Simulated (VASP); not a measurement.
Input of a VASP 6.6.1 run:

The input INCAR:

```
ALGO = Normal
EDIFF = 1E-8
ENCUT = 400
GGA = PS
GGA_COMPAT = F
ISIF = 2
ISMEAR = -1
LASPH = T
LCHARG = F
LEFG = T
LREAL = F
LWAVE = F
NBANDS = 12
NELM = 120
PREC = Accurate
SIGMA = 0.08
```

File KPOINTS:

```
k-points
0
Gamma
  13 13 13
```

File POSCAR:

```
Nb
1.0
    0.0000000000      2.1150000000      2.0938500000
    2.1150000000      0.0000000000      2.0938500000
    2.1150000000      2.1150000000      0.0000000000
Nb
1
Direct
    0.0000000000      0.0000000000      0.0000000000
```

Potentials or basis: VASP PAW PBE potentials, release 64 (Nb_sv).

The run is started by

```bash
$ cat potpaw_PBE.64/Nb_sv/POTCAR > POTCAR
$ mpirun -np 1 vasp_std > vasp.out
```

Question: Estimate the pressure.

Answer: -6.0 GPa.

Question: What does it give for the band gap on the k mesh?

Answer: Zero (an odd number of electrons rules out a gap without spin polarisation).

Stress tensor (GPa, compression positive):
```
-5.05  0.00  0.00
 0.00 -5.05  0.00
 0.00  0.00 -7.81
```

Caveat: the cell differs from its parent crystal (zz strain of -1 %); the cell stands under tension; without QUAD_EFG the Cq values of the log hold for a quadrupole moment of 1 mb, not for the nuclei; the PAW data sets were made with another functional, which shifts forces and pressure a little.

Cost: the VASP run behind this needed 26 s on one MPI rank of Intel Xeon 8481C. The host was shared, so the time is rough.
